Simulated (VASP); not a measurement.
Wanted: the native input for a VASP 6.6.1 run.

| Item | Value |
| --- | --- |
| Task | single point |
| Functional | PBE |
| Potentials or basis | VASP PAW PBE potentials, release 64 (Al, Ga_d, As) |
| Cutoff | 520 eV |
| k mesh | 12 × 12 × 12 |
| Occupations | gaussian, width 0.1 eV |
| Spin | no spin polarisation |
| Dipole correction | no |
| Further INCAR settings | ALGO = Normal; EDIFF = 1e-07; NBANDS = 31 |

The structure of AlGa2As3 lies in POSCAR:

```
AlGa2As3
1.0
   -1.9053011048      3.7977340646      4.7220657746
    1.9053011048     -3.7977340646      4.7220657746
    1.9053011048      3.7977340646     -4.7220657746
Al Ga As
1 2 3
Direct
    0.0000000000      0.5000000000      0.5000000000
    0.2165815167      0.2165815167      0.0000000000
    0.7834184833      0.7834184833      0.0000000000
    0.2397414985      0.0000000000      0.2397414985
    0.7602585015      0.0000000000      0.7602585015
    0.5000000000      0.5000000000      0.0000000000
```

The cell was generated, and may not be a known phase.

One way to write it, as run:

INCAR

```
PREC = Accurate ; ENCUT = 520
EDIFF = 1E-7 ; ISMEAR = 0
SIGMA = 0.1 ; LREAL = False
LASPH = True ; NELM = 60
ALGO = Normal ; ISIF = 2
LWAVE = False ; LCHARG = False
GGA = PE ; NBANDS = 31
```

KPOINTS

```
Automatic mesh
0
Gamma
  12 12 12
```

Potentials or basis: VASP PAW PBE potentials, release 64 (Al, Ga_d, As).

The run is started by

```bash
$ cat potpaw_PBE.64/Al/POTCAR potpaw_PBE.64/Ga_d/POTCAR potpaw_PBE.64/As/POTCAR > POTCAR
$ mpirun -np 1 vasp_std > vasp.out
```

Results of the run:

| Item | Value |
| --- | --- |
| Pressure | 0.1 GPa |
| Largest force | 0.013 eV/Å |
| Band gap on the k mesh | zero (bands 22 and 23 overlap by 1.99 eV) |

It took 33 min on 1 thread of Intel Xeon 8259CL, on a shared host, peak memory 1.1 GiB.
